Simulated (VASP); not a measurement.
# CuSn (P6_3/mmc) in VASP: a series of runs

Runs on CuSn. Level: LDA. Tasks: relaxation of cell and atoms, single point, relaxation of shape and atoms at fixed volume.

Program: VASP 6.6.1. These are calculated values, not measurements. Logs are shortened: lines on timing, memory, paths and dates and some standing lists are left out, and cuts for length are marked.

### Step 1. The cell of the first run

Symmetry: P6_3/mmc, No. 194, hexagonal system. Conventional cell: a = 4.120 Å, b = 4.120 Å, c = 4.982 Å, α = 90.00°, β = 90.00°, γ = 120.00°. Cu (site symmetry -3m) has 2 Cu at 2.49 Å and 6 Sn at 2.69 Å within 3.3 Å. Sn (site symmetry -6m2) has 6 Cu at 2.69 Å and 6 Sn at 3.44 Å within 3.5 Å.

### Step 2. Relaxation of cell and atoms, LDA

INCAR reads:

```
SYSTEM = CuSn
PREC     = Accurate       ! precision mode
ENCUT    = 590            ! plane-wave cutoff, eV
EDIFF    = 1E-7           ! SCF threshold, eV
ISMEAR   = -1             ! smearing method
SIGMA    = 0.15           ! smearing width, eV
LREAL    = .FALSE.        ! projectors in reciprocal space
LASPH    = .TRUE.         ! aspherical terms in the spheres
NELM     = 120            ! most SCF steps
ALGO     = Normal         ! electronic algorithm
ISIF     = 3              ! what is computed and relaxed
LWAVE    = .FALSE.        ! write WAVECAR
LCHARG   = .FALSE.        ! write CHGCAR
IBRION   = 2              ! ionic algorithm
NSW      = 80             ! ionic steps
EDIFFG   = -0.001         ! ionic threshold
GGA_COMPAT= .FALSE.      
NELMIN   = 4            
KPAR     = 8
```

KPOINTS reads:

```
Automatic mesh
0
G
  12 12 8
  0 0 0
```

POSCAR reads:

```
CuSn
1.0
    4.1199020161      0.0000000000      0.0000000000
   -2.0599510081      3.5679398070      0.0000000000
    0.0000000000      0.0000000000      4.9822547016
Cu Sn
2 2
Direct
    0.0000000000      0.0000000000      0.0000000000
    0.0000000000      0.0000000000      0.5000000000
    0.3333333333      0.6666666667      0.2500000000
    0.6666666667      0.3333333333      0.7500000000
```

Potentials or basis: VASP PAW LDA potentials, release 64 (Cu, Sn_d).

The run is started by

```
cat potpaw_LDA.64/Cu/POTCAR potpaw_LDA.64/Sn_d/POTCAR > POTCAR
mpirun -np 8 vasp_std > vasp.out
```

OUTCAR:

```text
SYSTEM = CuSn
   PREC = Accurate
   ENCUT = 590
   EDIFF = 1E-7
   ISMEAR = -1
   LREAL = .FALSE.
   LASPH = .TRUE.
   NELM = 120
   ISIF = 3
   IBRION = 2
   NSW = 80
   EDIFFG = -0.001
   NELMIN = 4

 ion  position               nearest neighbor table
   1  0.000  0.000  0.000-   2 2.49   2 2.49   4 2.69   3 2.69   3 2.69   4 2.69   4 2.69   3 2.69

   2  0.000  0.000  0.500-   1 2.49   1 2.49   4 2.69   3 2.69   3 2.69   4 2.69   4 2.69   3 2.69

   3  0.333  0.667  0.250-   1 2.69   2 2.69   1 2.69   2 2.69   1 2.69   2 2.69   4 3.44   4 3.44
                             4 3.44   4 3.44   4 3.44   4 3.44
   4  0.667  0.333  0.750-   1 2.69   2 2.69   1 2.69   2 2.69   1 2.69   2 2.69   3 3.44   3 3.44
                             3 3.44   3 3.44   3 3.44   3 3.44

  LATTYP: Found a hexagonal cell.
 ALAT       =     4.1199020161
 C/A-ratio  =     1.2093138823

  Lattice vectors:

 A1 = (   4.1199020161,   0.0000000000,   0.0000000000)
 A2 = (  -2.0599510081,   3.5679398070,   0.0000000000)
 A3 = (   0.0000000000,   0.0000000000,   4.9822547016)

Analysis of symmetry for initial positions (statically):
=====================================================================
 Subroutine PRICEL returns:
 Original cell was already a primitive cell.

 Routine SETGRP: Setting up the symmetry group for a
 hexagonal supercell.

 Subroutine GETGRP returns: Found 24 space group operations
 (whereof 12 operations were pure point group operations)
 out of a pool of 24 trial point group operations.

The static configuration has the point symmetry D_3d.
 The point group associated with its full space group is D_6h.

Analysis of symmetry for dynamics (positions and initial velocities):
=====================================================================
 Subroutine PRICEL returns:
 Original cell was already a primitive cell.

 Routine SETGRP: Setting up the symmetry group for a
 hexagonal supercell.

 Subroutine GETGRP returns: Found 24 space group operations
 (whereof 12 operations were pure point group operations)
 out of a pool of 24 trial point group operations.

The dynamic configuration has the point symmetry D_3d.
 The point group associated with its full space group is D_6h.

 Subroutine INISYM returns: Found 24 space group operations
 (whereof 12 operations are pure point group operations),
 and found     1 'primitive' translations

----------------------------------------------------------------------------------------

                                     Primitive cell

  volume of cell :      73.2370

  direct lattice vectors                    reciprocal lattice vectors
     4.119902016  0.000000000  0.000000000     0.242724219  0.140136893  0.000000000
    -2.059951008  3.567939807  0.000000000     0.000000000  0.280273787  0.000000000
     0.000000000  0.000000000  4.982254702     0.000000000  0.000000000  0.200712340

  length of vectors
     4.119902016  4.119902016  4.982254702     0.280273787  0.280273787  0.200712340

  position of ions in fractional coordinates (direct lattice)
     0.000000000  0.000000000  0.000000000
     0.000000000  0.000000000  0.500000000
     0.333333333  0.666666667  0.250000000
     0.666666667  0.333333333  0.750000000

  ion indices of the primitive-cell ions
   primitive index   ion index
                 1           1
                 2           2
                 3           3
                 4           4

----------------------------------------------------------------------------------------

 KPOINTS: Automatic mesh

Automatic generation of k-mesh.
 Grid dimensions read from file:
 generate k-points for:   12   12    8

 Generating k-lattice:

  Cartesian coordinates                     Fractional coordinates (reciprocal lattice)
     0.020227018  0.011678074  0.000000000     0.083333333  0.000000000  0.000000000
     0.000000000  0.023356149  0.000000000     0.000000000  0.083333333  0.000000000
     0.000000000  0.000000000  0.025089043     0.000000000  0.000000000  0.125000000

  Length of vectors
     0.023356149  0.023356149  0.025089043

  Shift w.r.t. Gamma in fractional coordinates (k-lattice)
     0.000000000  0.000000000  0.000000000

 Subroutine IBZKPT returns following result:
 ===========================================

 Found     95 irreducible k-points:

 Following reciprocal coordinates:
            Coordinates               Weight
  0.000000  0.000000  0.000000      1.000000
  0.083333 -0.000000  0.000000      6.000000
  0.166667 -0.000000  0.000000      6.000000
  0.250000  0.000000  0.000000      6.000000
  0.333333  0.000000  0.000000      6.000000
  0.416667  0.000000  0.000000      6.000000
[... 16 lines left out ...]
  0.250000  0.000000  0.125000     12.000000
  0.333333  0.000000  0.125000     12.000000
 [... further k-points ...]
   k-points           NKPTS =     95   k-points in BZ     NKDIM =     95   number of bands    NBANDS=     30
   number of dos      NEDOS =    301   number of ions     NIONS =      4
   total plane-waves  NPLWV =  51840
   dimension x,y,z NGX =    36 NGY =   36 NGZ =   40
   dimension x,y,z NGXF=    72 NGYF=   72 NGZF=   80
   ions per type =               2   2
   NGX,Y,Z   is equivalent  to a cutoff of  14.53, 14.53, 13.35 a.u.
   NGXF,Y,Z  is equivalent  to a cutoff of  29.05, 29.05, 26.69 a.u.
 SYSTEM =  CuSn
   PREC   = accura    normal or accurate (medium, high low for compatibility)
   ISTART =      0    job   : 0-new  1-cont  2-samecut
   ICHARG =      2    charge: 1-file 2-atom 10-const
   ISPIN  =      1    spin polarized calculation?
   LNONCOLLINEAR =      F non collinear calculations
   LSORBIT =      F    spin-orbit coupling
   LASPH  =      T    aspherical Exc in radial PAW
   ENCUT  =  590.0 eV  43.36 Ry    6.59 a.u.   8.16  8.16  9.87*2*pi/ulx,y,z
   NELM   =    120;   NELMIN=  4; NELMDL= -5     # of ELM steps
   EDIFF  = 0.1E-06   stopping-criterion for ELM
   LREAL  =      F    real-space projection
   EDIFFG = -.1E-02   stopping-criterion for IOM
   NSW    =     80    number of steps for IOM
   IBRION =      2    ionic relax: 0-MD 1-quasi-New 2-CG
   NFREE  =      1    steps in history (QN), initial steepest desc. (CG)
   ISIF   =      3    stress and relaxation
   ISYM   =      2    0-nonsym 1-usesym 2-fastsym
   POTIM  = 0.5000    time-step for ionic-motion
   TEBEG  =    0.0;   TEEND  =   0.0 temperature during run
   PSTRESS=    0.0 pullay stress
   NELECT =      50.0000    total number of electrons
   NUPDOWN=      -1.0000    fix difference up-down
   EMIN   =  10.00;   EMAX   =-10.00  energy-range for DOS
   EFERMI =   0.00;   METHOD = LEGACY
   ISMEAR =    -1;   SIGMA  =   0.15  broadening in eV -4-tet -1-fermi 0-gaus
   EFERMI_NEDOS =   21; number of points for ismear=-14 and -15
   IALGO  =     38    algorithm
   IMIX   =      4    mixing-type and parameters
     AMIX     =   0.40;   BMIX     =  1.00
     AMIX_MAG =   1.60;   BMIX_MAG =  1.00
  volume/ion in A,a.u.               =      18.31       123.56
  Fermi-wavevector in a.u.,A,eV,Ry     =   1.441522  2.724082 28.272726  2.077987
  Thomas-Fermi vector in A             =   2.560145
   LORBIT       =      0    0 simple, 1 ext, 2 COOP (PROOUT), +10 PAW based schemes
   GGA     = CA    functional components
   LHFCALC =     F    Hartree Fock is set to
   AEXX    =    0.0000 exact exchange contribution
   IVDW    =     0    specifies the selected vdW correction
   LEPSILON=     F    determine dielectric tensor
   LRPA    =     F    only Hartree local field effects (RPA)
 conjugate gradient relaxation of ions
 non-spin polarized calculation
  energy-cutoff  :      590.00
  volume of cell :       73.24
 maximum number of plane-waves:      2408
 NGX is ok and might be reduce to    36

--------------------------------------- Ionic step        1  -------------------------------------------

 number of electron      50.0000024 magnetization

 Free energy of the ion-electron system (eV)
  ---------------------------------------------------
  ext. energy  EPLUGINS =         0.00000000
  ---------------------------------------------------
  free energy    TOTEN  =       -18.65092258 eV

  energy without entropy =      -18.55304700  energy(sigma->0) =      -18.60198479

------------------------ aborting loop because EDIFF is reached ----------------------------------------

  FORCE on cell =-STRESS in cart. coord.  units (eV):
  Direction    XX          YY          ZZ          XY          YZ          ZX
  --------------------------------------------------------------------------------------
  -------------------------------------------------------------------------------------
  Total       -1.2635404     -1.2635404     -1.2541734      0.0000000     -0.0000000      0.0000000
  in kB      -27.6419952    -27.6419952    -27.4370774      0.0000000     -0.0000000      0.0000000
  external PRESSURE =     -27.5736893 kB  Pullay stress =       0.0000000 kB
[... 213 lines left out ...]
  energy  without entropy=      -18.5751894552  energy(sigma->0) =      -18.62258128

--------------------------------------- Ionic step        7  -------------------------------------------

 number of electron      50.0000029 magnetization

 Free energy of the ion-electron system (eV)
  ---------------------------------------------------
  ext. energy  EPLUGINS =         0.00000000
  ---------------------------------------------------
  free energy    TOTEN  =       -18.66997992 eV

  energy without entropy =      -18.57525199  energy(sigma->0) =      -18.62261596

 E-fermi :   8.8289     XC(G=0): -11.7970

 val. band max:        8.8201434779   @ k =   0.2500   0.0833   0.5000
 cond. band min:       8.8424461553   @ k =   0.2500   0.0000   0.2500
 fundamental gap:      0.0223026774
 Fermi energy:         8.8288878238

 k-point     1 :       0.0000    0.0000    0.0000
  band No.  band energies     occupation
      1     -12.5896      2.00000
      2     -12.5896      2.00000
      3     -12.5531      2.00000
      4     -12.5105      2.00000
      5     -12.5104      2.00000
      6     -12.5036      2.00000
[... 781 lines left out ...]
     29      13.1519      0.00000
     30      13.9411      0.00000

 [... further k-points ...]
[... 5 lines left out ...]
  --------------------------------------------------------------------------------------
  -------------------------------------------------------------------------------------
  Total       -0.0016142     -0.0016142     -0.0020407      0.0000000     -0.0000000      0.0000000
  in kB       -0.0363780     -0.0363780     -0.0459888      0.0000000     -0.0000000      0.0000000
  external PRESSURE =      -0.0395816 kB  Pullay stress =       0.0000000 kB
[... 19 lines left out ...]
  FREE ENERGIE OF THE ION-ELECTRON SYSTEM (eV)
  ---------------------------------------------------
  free  energy   TOTEN  =       -18.6699799219 eV

  energy  without entropy=      -18.5752519888  energy(sigma->0) =      -18.62261596

 reached required accuracy - stopping structural energy minimisation
```

It took 3.9 min on 8 MPI ranks of AMD EPYC 7R13 (Zen 3), shared host; peak memory 0.35 GiB.

What came out:

```yaml
Free_energy: -18.6700 eV
Relaxed_volume: 17.77 Å³/atom
Relaxed_cell: a = 4.078 Å, b = 4.078 Å, c = 4.936 Å, α = 90.00°, β = 90.00°, γ = 120.00°
Space_group_after_relaxing_to_0.1_Å: P6_3/mmc (No. 194)
Energy_gained_by_relaxing: 4.8 meV/atom
Ionic_steps: 7
Pressure_after_relaxing: 0.0 GPa
Band_gap_on_the_k_mesh: zero (bands 25 and 26 overlap by 4.85 eV)
```

The path:
| step | energy change (eV) | largest force (eV/Å) | pressure (GPa) | volume (Å³) |
| --- | --- | --- | --- | --- |
| 1 | 0.0000 | 0.0000 | -2.76 | 73.24 |
| 2 | -0.0131 | 0.0000 | 1.69 | 69.95 |
| 3 | -0.0190 | 0.0000 | 0.01 | 71.09 |
| 4 | -0.0190 | 0.0000 | -0.07 | 71.13 |
| 5 | -0.0190 | 0.0000 | -0.07 | 71.13 |
| 6 | -0.0191 | 0.0000 | -0.06 | 71.13 |
| 7 | -0.0191 | 0.0000 | 0.00 | 71.09 |

Final structure:
```
CELL_PARAMETERS angstrom
4.07811 0.00000 0.00000
-2.03905 3.53174 0.00000
0.00000 0.00000 4.93611
ATOMIC_POSITIONS crystal
Cu 0.00000 0.00000 0.00000
Cu 0.00000 0.00000 0.50000
Sn 0.33333 0.66667 0.25000
Sn 0.66667 0.33333 0.75000
```

Levels at points of the mesh, in eV from the Fermi level:
| k point | band 21 | band 22 | band 23 | band 24 | band 25 | band 26 | band 27 | band 28 | band 29 | band 30 |
| --- | --- | --- | --- | --- | --- | --- | --- | --- | --- | --- |
| (0.00, 0.00, 0.00) | -3.01 | -3.01 | -1.41 | 1.11 | 1.11 | 2.35 | 2.35 | 3.54 | 4.13 | 6.06 |
| (0.50, 0.00, 0.00) | -3.03 | -3.01 | -2.23 | -1.84 | -1.74 | -1.00 | 0.94 | 3.17 | 4.92 | 5.93 |
| (0.00, 0.00, 0.50) | -3.64 | -3.64 | 2.02 | 2.02 | 2.31 | 2.31 | 2.31 | 2.31 | 4.87 | 4.87 |
| (0.50, 0.00, 0.50) | -3.51 | -3.51 | -3.23 | -3.23 | 0.25 | 0.25 | 1.77 | 1.77 | 6.71 | 6.71 |

Caveat: spin-orbit coupling is left out, which moves the levels of the heavy elements.

### Step 3. Single point, LDA (17.35 Å³/atom)

This run uses another cell than the first one, of 17.35 Å³/atom.

INCAR reads:

```
SYSTEM = CuSn
ALGO = Fast
EDIFF = 1E-6
ENCUT = 520
GGA = CA
ISIF = 2
ISMEAR = -1
LASPH = .True.
LCHARG = .False.
LREAL = .False.
LWAVE = .False.
NBANDS = 33
NELM = 60
PREC = Accurate
SIGMA = 0.15
```

KPOINTS reads:

```
k-points
0
Gamma
  12 12 8
  0 0 0
```

POSCAR reads:

```
CuSn
1.0
    4.0457308346      0.0000000000      0.0000000000
   -2.0228654173      3.5037056797      0.0000000000
    0.0000000000      0.0000000000      4.8971508659
Cu Sn
2 2
Direct
    0.0000000000      0.0000000000      0.0000000000
    0.0000000000      0.0000000000      0.5000000000
    0.3333333333      0.6666666667      0.2500000000
    0.6666666667      0.3333333333      0.7500000000
```

Potentials or basis: VASP PAW LDA potentials, release 64 (Cu, Sn_d).

The run is started by

```
cat potpaw_LDA.64/Cu/POTCAR potpaw_LDA.64/Sn_d/POTCAR > POTCAR
mpirun -np 1 vasp_std > vasp.out
```

It took 6.1 min on 1 thread of Oxide Virtual Turin-like, shared host; peak memory 0.26 GiB.

It converged, with:

* Free energy: -18.6562 eV
* Pressure: 2.2 GPa
* Band gap on the k mesh: zero (bands 25 and 26 overlap by 4.96 eV)

Levels at points of the mesh, in eV from the Fermi level:
| k point | band 22 | band 23 | band 24 | band 25 | band 26 | band 27 | band 28 | band 29 |
| --- | --- | --- | --- | --- | --- | --- | --- | --- |
| (0.00, 0.00, 0.00) | -3.09 | -1.45 | 1.11 | 1.11 | 2.38 | 2.38 | 3.59 | 4.27 |
| (0.50, 0.00, 0.00) | -3.09 | -2.32 | -1.91 | -1.82 | -0.94 | 0.96 | 3.17 | 5.02 |
| (0.00, 0.00, 0.50) | -3.74 | 2.13 | 2.13 | 2.34 | 2.34 | 2.34 | 2.34 | 4.98 |
| (0.50, 0.00, 0.50) | -3.60 | -3.31 | -3.31 | 0.23 | 0.23 | 1.82 | 1.82 | 6.81 |

Caveat: spin-orbit coupling is left out, which moves the levels of the heavy elements.

[end of part 1 of 2]

The gap in the log of VASP goes by the Fermi energy; the results here count the filled bands.